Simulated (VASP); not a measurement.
# IrO2 (P4_2/mnm) in VASP: a series of runs

The runs below take IrO2 through single point, with PBEsol.

Everything below comes from runs of VASP 6.6.1. Logs are shortened: lines on timing, memory, paths and dates and some standing lists are left out, and cuts for length are marked.

## Step 1: The cell of the first run

It takes space group P4_2/mnm (No. 136, tetragonal). Conventional cell: a = 4.471 Å, b = 4.471 Å, c = 3.154 Å, α = 90.00°, β = 90.00°, γ = 90.00°. Ir (site symmetry mmm) has 6 O at 1.95 to 1.99 Å within 2.6 Å. O (site symmetry m2m) has 3 Ir at 1.95 to 1.99 Å and 1 O at 2.42 Å within 2.6 Å.

## Step 2: Single point, PBEsol

The input, INCAR:

```
SYSTEM = IrO2
ALGO = Normal
EDIFF = 1E-6
ENCUT = 700
GGA = PS
GGA_COMPAT = .FALSE.
ISIF = 2
ISMEAR = 0
LASPH = .TRUE.
LCHARG = .FALSE.
LREAL = .FALSE.
LWAVE = .FALSE.
NBANDS = 38
NELM = 120
PREC = Accurate
SIGMA = 0.1
```

The input, KPOINTS:

```
k-points
0
G
  8 8 12
  0 0 0
```

The input, POSCAR:

```
IrO2
1.0
    4.4714886301      0.0000000000      0.0000000000
    0.0000000000      4.4714886301      0.0000000000
    0.0000000000      0.0000000000      3.1535737111
Ir O
2 4
Direct
    0.0000000000      0.0000000000      0.0000000000
    0.5000000000      0.5000000000      0.5000000000
    0.3087819579      0.3087819579      0.0000000000
    0.1912180421      0.8087819579      0.5000000000
    0.6912180421      0.6912180421      0.0000000000
    0.8087819579      0.1912180421      0.5000000000
```

Potentials or basis: VASP PAW PBE potentials, release 64 (Ir_sv_GW, O).

Launch:

```sh
cat potpaw_PBE.64/Ir_sv_GW/POTCAR potpaw_PBE.64/O/POTCAR > POTCAR
mpirun -np 1 vasp_std > vasp.out
```

OUTCAR:

```text
SYSTEM = IrO2
   EDIFF = 1E-6
   ENCUT = 700
   GGA = PS
   ISIF = 2
   ISMEAR = 0
   LASPH = .TRUE.
   LREAL = .FALSE.
   NELM = 120
   PREC = Accurate

 ion  position               nearest neighbor table
   1  0.000  0.000  0.000-   3 1.95   5 1.95   4 1.99   6 1.99   4 1.99   6 1.99
   2  0.500  0.500  0.500-   4 1.95   6 1.95   5 1.99   3 1.99   3 1.99   5 1.99
   3  0.309  0.309  0.000-   1 1.95   2 1.99   2 1.99
   4  0.191  0.809  0.500-   2 1.95   1 1.99   1 1.99
   5  0.691  0.691  0.000-   1 1.95   2 1.99   2 1.99
   6  0.809  0.191  0.500-   2 1.95   1 1.99   1 1.99

  LATTYP: Found a simple tetragonal cell.
 ALAT       =     4.4714886301
 C/A-ratio  =     0.7052626031

  Lattice vectors:

 A1 = (   4.4714886301,   0.0000000000,   0.0000000000)
 A2 = (   0.0000000000,   4.4714886301,   0.0000000000)
 A3 = (   0.0000000000,   0.0000000000,   3.1535737111)

Analysis of symmetry for initial positions (statically):
=====================================================================
 Subroutine PRICEL returns:
 Original cell was already a primitive cell.

 Routine SETGRP: Setting up the symmetry group for a
 simple tetragonal supercell.

 Subroutine GETGRP returns: Found 16 space group operations
 (whereof  8 operations were pure point group operations)
 out of a pool of 16 trial point group operations.

The static configuration has the point symmetry D_2h.
 The point group associated with its full space group is D_4h.

Analysis of symmetry for dynamics (positions and initial velocities):
=====================================================================
 Subroutine PRICEL returns:
 Original cell was already a primitive cell.

 Routine SETGRP: Setting up the symmetry group for a
 simple tetragonal supercell.

 Subroutine GETGRP returns: Found 16 space group operations
 (whereof  8 operations were pure point group operations)
 out of a pool of 16 trial point group operations.

The dynamic configuration has the point symmetry D_2h.
 The point group associated with its full space group is D_4h.

 Subroutine INISYM returns: Found 16 space group operations
 (whereof  8 operations are pure point group operations),
 and found     1 'primitive' translations

----------------------------------------------------------------------------------------

                                     Primitive cell

  volume of cell :      63.0532

  direct lattice vectors                    reciprocal lattice vectors
     4.471488630  0.000000000  0.000000000     0.223639169  0.000000000  0.000000000
     0.000000000  4.471488630  0.000000000     0.000000000  0.223639169  0.000000000
     0.000000000  0.000000000  3.153573711     0.000000000  0.000000000  0.317100563

  length of vectors
     4.471488630  4.471488630  3.153573711     0.223639169  0.223639169  0.317100563

  position of ions in fractional coordinates (direct lattice)
     0.000000000  0.000000000  0.000000000
     0.500000000  0.500000000  0.500000000
     0.308781958  0.308781958  0.000000000
     0.191218042  0.808781958  0.500000000
     0.691218042  0.691218042  0.000000000
     0.808781958  0.191218042  0.500000000

  ion indices of the primitive-cell ions
   primitive index   ion index
                 1           1
                 2           2
                 3           3
                 4           4
                 5           5
                 6           6

----------------------------------------------------------------------------------------

 KPOINTS: k-points

Automatic generation of k-mesh.
 Grid dimensions read from file:
 generate k-points for:    8    8   12

 Generating k-lattice:

  Cartesian coordinates                     Fractional coordinates (reciprocal lattice)
     0.027954896  0.000000000  0.000000000     0.125000000  0.000000000  0.000000000
     0.000000000  0.027954896  0.000000000     0.000000000  0.125000000  0.000000000
     0.000000000  0.000000000  0.026425047     0.000000000  0.000000000  0.083333333

  Length of vectors
     0.027954896  0.027954896  0.026425047

  Shift w.r.t. Gamma in fractional coordinates (k-lattice)
     0.000000000  0.000000000  0.000000000

 Subroutine IBZKPT returns following result:
 ===========================================

 Found    105 irreducible k-points:

 Following reciprocal coordinates:
            Coordinates               Weight
  0.000000  0.000000  0.000000      1.000000
  0.125000  0.000000  0.000000      4.000000
  0.250000  0.000000  0.000000      4.000000
  0.375000  0.000000  0.000000      4.000000
  0.500000  0.000000  0.000000      2.000000
  0.125000  0.125000  0.000000      4.000000
[... 16 lines left out ...]
  0.375000  0.125000  0.083333     16.000000
  0.500000  0.125000  0.083333      8.000000
 [... further k-points ...]
   k-points           NKPTS =    105   k-points in BZ     NKDIM =    105   number of bands    NBANDS=     38
   number of dos      NEDOS =    301   number of ions     NIONS =      6
   total plane-waves  NPLWV =  44800
   dimension x,y,z NGX =    40 NGY =   40 NGZ =   28
   dimension x,y,z NGXF=    80 NGYF=   80 NGZF=   56
   ions per type =               2   4
   NGX,Y,Z   is equivalent  to a cutoff of  14.87, 14.87, 14.76 a.u.
   NGXF,Y,Z  is equivalent  to a cutoff of  29.74, 29.74, 29.52 a.u.
 SYSTEM =  IrO2
   PREC   = accura    normal or accurate (medium, high low for compatibility)
   ISTART =      0    job   : 0-new  1-cont  2-samecut
   ICHARG =      2    charge: 1-file 2-atom 10-const
   ISPIN  =      1    spin polarized calculation?
   LNONCOLLINEAR =      F non collinear calculations
   LSORBIT =      F    spin-orbit coupling
   LASPH  =      T    aspherical Exc in radial PAW
   ENCUT  =  700.0 eV  51.45 Ry    7.17 a.u.   9.65  9.65  6.80*2*pi/ulx,y,z
   NELM   =    120;   NELMIN=  2; NELMDL= -5     # of ELM steps
   EDIFF  = 0.1E-05   stopping-criterion for ELM
   LREAL  =      F    real-space projection
   EDIFFG = 0.1E-04   stopping-criterion for IOM
   NSW    =      0    number of steps for IOM
   IBRION =     -1    ionic relax: 0-MD 1-quasi-New 2-CG
   NFREE  =      0    steps in history (QN), initial steepest desc. (CG)
   ISIF   =      2    stress and relaxation
   ISYM   =      2    0-nonsym 1-usesym 2-fastsym
   POTIM  = 0.5000    time-step for ionic-motion
   TEBEG  =    0.0;   TEEND  =   0.0 temperature during run
   PSTRESS=    0.0 pullay stress
   NELECT =      58.0000    total number of electrons
   NUPDOWN=      -1.0000    fix difference up-down
   EMIN   =  10.00;   EMAX   =-10.00  energy-range for DOS
   EFERMI =   0.00;   METHOD = LEGACY
   ISMEAR =     0;   SIGMA  =   0.10  broadening in eV -4-tet -1-fermi 0-gaus
   EFERMI_NEDOS =   21; number of points for ismear=-14 and -15
   IALGO  =     38    algorithm
   IMIX   =      4    mixing-type and parameters
     AMIX     =   0.40;   BMIX     =  1.00
     AMIX_MAG =   1.60;   BMIX_MAG =  1.00
  volume/ion in A,a.u.               =      10.51        70.92
  Fermi-wavevector in a.u.,A,eV,Ry     =   1.592142  3.008712 34.489620  2.534916
  Thomas-Fermi vector in A             =   2.690573
   LORBIT       =      0    0 simple, 1 ext, 2 COOP (PROOUT), +10 PAW based schemes
   GGA     = PS    functional components
   LHFCALC =     F    Hartree Fock is set to
   AEXX    =    0.0000 exact exchange contribution
   IVDW    =     0    specifies the selected vdW correction
   LEPSILON=     F    determine dielectric tensor
   LRPA    =     F    only Hartree local field effects (RPA)
 non-spin polarized calculation
 Gauss-broadening in eV      SIGMA  =   0.10
  energy-cutoff  :      700.00
  volume of cell :       63.05
 maximum number of plane-waves:      2697
 NGX is ok and might be reduce to    40

 number of electron      57.9999995 magnetization

 Free energy of the ion-electron system (eV)
  ---------------------------------------------------
  ext. energy  EPLUGINS =         0.00000000
  ---------------------------------------------------
  free energy    TOTEN  =       -47.00686391 eV

  energy without entropy =      -46.99482869  energy(sigma->0) =      -47.00084630

 E-fermi :   7.4250     XC(G=0): -12.6280

 val. band max:        7.4183864579   @ k =   0.3750   0.3750   0.1667
 cond. band min:       7.4349558485   @ k =   0.2500   0.0000   0.3333
 fundamental gap:      0.0165693907
 Fermi energy:         7.4250305102

 k-point     1 :       0.0000    0.0000    0.0000
  band No.  band energies     occupation
      1     -86.1760      2.00000
      2     -86.1741      2.00000
      3     -43.0652      2.00000
      4     -43.0652      2.00000
      5     -42.9630      2.00000
      6     -42.9461      2.00000
[... 30 lines left out ...]
     37      15.7057      0.00000
     38      19.3671      0.00000

 k-point     2 :       0.1250    0.0000    0.0000
  band No.  band energies     occupation
      1     -86.1759      2.00000
      2     -86.1741      2.00000
      3     -43.0650      2.00000
      4     -43.0650      2.00000
      5     -42.9623      2.00000
      6     -42.9467      2.00000
[... 30 lines left out ...]
     37      15.7790      0.00000
     38      19.2268      0.00000

 k-point     3 :       0.2500    0.0000    0.0000
  band No.  band energies     occupation
      1     -86.1756      2.00000
      2     -86.1743      2.00000
      3     -43.0644      2.00000
      4     -43.0644      2.00000
      5     -42.9605      2.00000
      6     -42.9485      2.00000
[... 30 lines left out ...]
     37      16.0403      0.00000
     38      18.7979      0.00000

 k-point     4 :       0.3750    0.0000    0.0000
  band No.  band energies     occupation
      1     -86.1753      2.00000
      2     -86.1746      2.00000
      3     -43.0638      2.00000
      4     -43.0638      2.00000
      5     -42.9577      2.00000
      6     -42.9512      2.00000
[... 30 lines left out ...]
     37      16.5499      0.00000
     38      18.1004      0.00000
[... 703 lines left out ...]
      4     -43.0634      2.00000
      5     -42.9675      2.00000
      6     -42.9568      2.00000
[... 30 lines left out ...]
     37      16.3296      0.00000
     38      18.6838      0.00000

 k-point    23 :       0.3750    0.1250    0.0833
  band No.  band energies     occupation
      1     -86.1751      2.00000
      2     -86.1745      2.00000
      3     -43.0643      2.00000
      4     -43.0633      2.00000
      5     -42.9650      2.00000
      6     -42.9592      2.00000
[... 30 lines left out ...]
     37      16.7644      0.00000
     38      18.1118      0.00000

 k-point    24 :       0.5000    0.1250    0.0833
  band No.  band energies     occupation
      1     -86.1748      2.00000
      2     -86.1748      2.00000
      3     -43.0637      2.00000
      4     -43.0637      2.00000
      5     -42.9621      2.00000
      6     -42.9621      2.00000
[... 30 lines left out ...]
     37      17.4143      0.00000
     38      17.4143      0.00000

 [... further k-points ...]

------------------------ aborting loop because EDIFF is reached ----------------------------------------

  FORCE on cell =-STRESS in cart. coord.  units (eV):
  Direction    XX          YY          ZZ          XY          YZ          ZX
  --------------------------------------------------------------------------------------
  -------------------------------------------------------------------------------------
  Total       -0.1162368     -0.1162368     -0.0966315      0.0000000      0.0000000      0.0000000
  in kB       -2.9535668     -2.9535668     -2.4553984      0.0000000      0.0000000      0.0000000
  external PRESSURE =      -2.7875107 kB  Pullay stress =       0.0000000 kB

 VOLUME and BASIS-vectors are now :
 -----------------------------------------------------------------------------
  energy-cutoff  :      700.00
  volume of cell :       63.05
      direct lattice vectors                 reciprocal lattice vectors
     4.471488630  0.000000000  0.000000000     0.223639169  0.000000000  0.000000000
     0.000000000  4.471488630  0.000000000     0.000000000  0.223639169  0.000000000
     0.000000000  0.000000000  3.153573711     0.000000000  0.000000000  0.317100563

 POSITION                                       TOTAL-FORCE (eV/Angst)
 -----------------------------------------------------------------------------------
      0.00000      0.00000      0.00000         0.000000      0.000000      0.000000
      2.23574      2.23574      1.57679         0.000000      0.000000      0.000000
      1.38072      1.38072      0.00000        -0.005651     -0.005651      0.000000
      0.85503      3.61646      1.57679         0.005651     -0.005651      0.000000
      3.09077      3.09077      0.00000         0.005651      0.005651     -0.000000
      3.61646      0.85503      1.57679        -0.005651      0.005651     -0.000000
 -----------------------------------------------------------------------------------
    total drift:                               -0.000000      0.000000     -0.000000

  FREE ENERGIE OF THE ION-ELECTRON SYSTEM (eV)
  ---------------------------------------------------
  free  energy   TOTEN  =       -47.0068639053 eV

  energy  without entropy=      -46.9948286937  energy(sigma->0) =      -47.00084630
```

Wall time 2.7 min (1 thread of Intel Xeon 6975P-C (Granite Rapids), shared host); peak memory 0.43 GiB.

Results:

- Free energy: -47.0069 eV
- Pressure: -0.3 GPa
- Largest force: 0.008 eV/Å
- Band gap on the k mesh: zero (bands 29 and 30 overlap by 1.41 eV)

Forces in eV/Å, atoms in the order of the input:
```
Ir   0.000  0.000  0.000
Ir   0.000  0.000  0.000
O   -0.006 -0.006  0.000
O    0.006 -0.006  0.000
O    0.006  0.006  0.000
O   -0.006  0.006  0.000
```

Caveat: the PAW data sets were made with another functional, which shifts forces and pressure a little; spin-orbit coupling is left out, which moves the levels of the heavy elements.

## Step 3: Single point, PBEsol

The input, INCAR:

```
SYSTEM = IrO2
  ALGO = Normal
  EDIFF = 1E-6
  ENCUT = 700
  GGA = PS
  GGA_COMPAT = .False.
  ISIF = 2
  ISMEAR = 0
  LASPH = .True.
  LCHARG = .False.
  LREAL = .False.
  LWAVE = .False.
  NBANDS = 38
  NELM = 120
  PREC = Accurate
  SIGMA = 0.1
```

The input, KPOINTS:

```
k-points
0
Gamma
  8 8 12
  0 0 0
```

The input, POSCAR:

```
IrO2
1.0
    4.4714886805      0.0000000000      0.0000000000
    0.0000000000      4.4714886805      0.0000000000
    0.0000000000      0.0000000000      3.1535738360
Ir O
2 4
Direct
    0.0000000000      0.0000000000      0.0000000000
    0.5000000000      0.5000000000      0.5000000000
    0.3087819593      0.3087819593      0.0000000000
    0.1912180407      0.8087819593      0.5000000000
    0.6912180407      0.6912180407      0.0000000000
    0.8087819593      0.1912180407      0.5000000000
```

Potentials or basis: VASP PAW PBE potentials, release 64 (Ir_sv_GW, O).

Launch:

```sh
cat potpaw_PBE.64/Ir_sv_GW/POTCAR potpaw_PBE.64/O/POTCAR > POTCAR
mpirun -np 1 vasp_std > vasp.out
```

Run time: 2.3 min. Hardware: 1 thread of Intel Xeon 6975P-C (Granite Rapids), shared host; peak memory 0.42 GiB.

It converged, with:

- Free energy: -47.0069 eV
- Pressure: -0.3 GPa
- Largest force: 0.008 eV/Å
- Band gap on the k mesh: zero (bands 29 and 30 overlap by 1.41 eV)

Forces in eV/Å, atoms in the order of the input:
```
Ir   0.000  0.000  0.000
Ir   0.000  0.000  0.000
O   -0.006 -0.006  0.000
O    0.006 -0.006  0.000
O    0.006  0.006  0.000
O   -0.006  0.006  0.000
```

Levels at points of the mesh, in eV from the Fermi level:
| k point | band 25 | band 26 | band 27 | band 28 | band 29 | band 30 | band 31 | band 32 | band 33 | band 34 |
| --- | --- | --- | --- | --- | --- | --- | --- | --- | --- | --- |
| (0.00, 0.00, 0.00) | -2.50 | -2.50 | -2.41 | -2.38 | -2.25 | 0.83 | 1.29 | 4.18 | 4.26 | 4.26 |
| (0.50, 0.00, 0.00) | -1.67 | -1.67 | -1.33 | -1.33 | -0.31 | -0.31 | 3.63 | 3.63 | 3.72 | 3.72 |
| (0.50, 0.50, 0.00) | -2.55 | -2.55 | -2.45 | -2.45 | 0.21 | 0.21 | 2.60 | 2.60 | 4.24 | 4.24 |
| (0.00, 0.00, 0.50) | -1.97 | -1.97 | -0.71 | -0.71 | 0.27 | 0.27 | 2.32 | 2.32 | 2.83 | 2.83 |
| (0.50, 0.00, 0.50) | -2.85 | -2.85 | -1.83 | -1.83 | 0.56 | 0.56 | 1.19 | 1.19 | 4.66 | 4.66 |
| (0.50, 0.50, 0.50) | -1.87 | -1.87 | -1.28 | -1.28 | -0.50 | -0.50 | 2.27 | 2.27 | 3.29 | 3.29 |

Caveat: the PAW data sets were made with another functional, which shifts forces and pressure a little; spin-orbit coupling is left out, which moves the levels of the heavy elements.
